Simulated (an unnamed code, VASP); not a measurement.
## Two plane-wave programs on AlRu

```xyz
2
Lattice="2.9825 0.0000 0.0000 0.0000 2.9825 0.0000 0.0000 0.0000 2.9825" Properties=species:S:1:pos:R:3 pbc="T T T"
Al    0.0000    0.0000    0.0000
Ru    1.4912    1.4912    1.4912
```

Alike in both runs: task single point; functional r2SCAN; k mesh 18 × 18 × 18; occupations gaussian, width 0.1 eV; no spin polarisation.

|  | VASP | unnamed code |
| --- | --- | --- |
| version | VASP 6.6.1 | unnamed code |
| potentials or method | VASP PAW PBE potentials, release 64 (Al, Ru_pv) | scalar-relativistic, plane waves, PAW |
| plane-wave cutoff (eV) | 520 | 500 |
| valence electrons in the cell | 17 | 19 |

The unnamed code gave:

- gap on the k mesh at the Fermi level (eV): none
- pressure (GPa): -0.1

**Question.** Estimate VASP's values.

**Answer.** gap on the k mesh at the Fermi level (eV): none; pressure (GPa): 0.0.

VASP's potentials were made for PBE, not for r2SCAN. A gap of «none» marks a metal or a gap that the smearing closes. VASP's potentials hold 17 valence electrons a cell and the unnamed code's 19, so a difference there can come from the potentials and not from the codes.

Time and hardware:

|  | VASP | unnamed code |
| --- | --- | --- |
| wall time | not given | 8.1 s |
| run on | 1 core | 1 thread |
| processor | Intel Xeon Platinum 8375C (Ice Lake) | Arm Neoverse V2 |
| launch command | `mpirun -np 1 vasp_std > vasp.out` | `dft run input.yaml --threads 1 --pin off --max-ram 2560MiB --backend cpu --events-out ev --progress --plain --runs-dir out` |

Each time is that of a single run on a shared host, so it is rough. A time includes anything else that the run computed. The unnamed code was a development build.
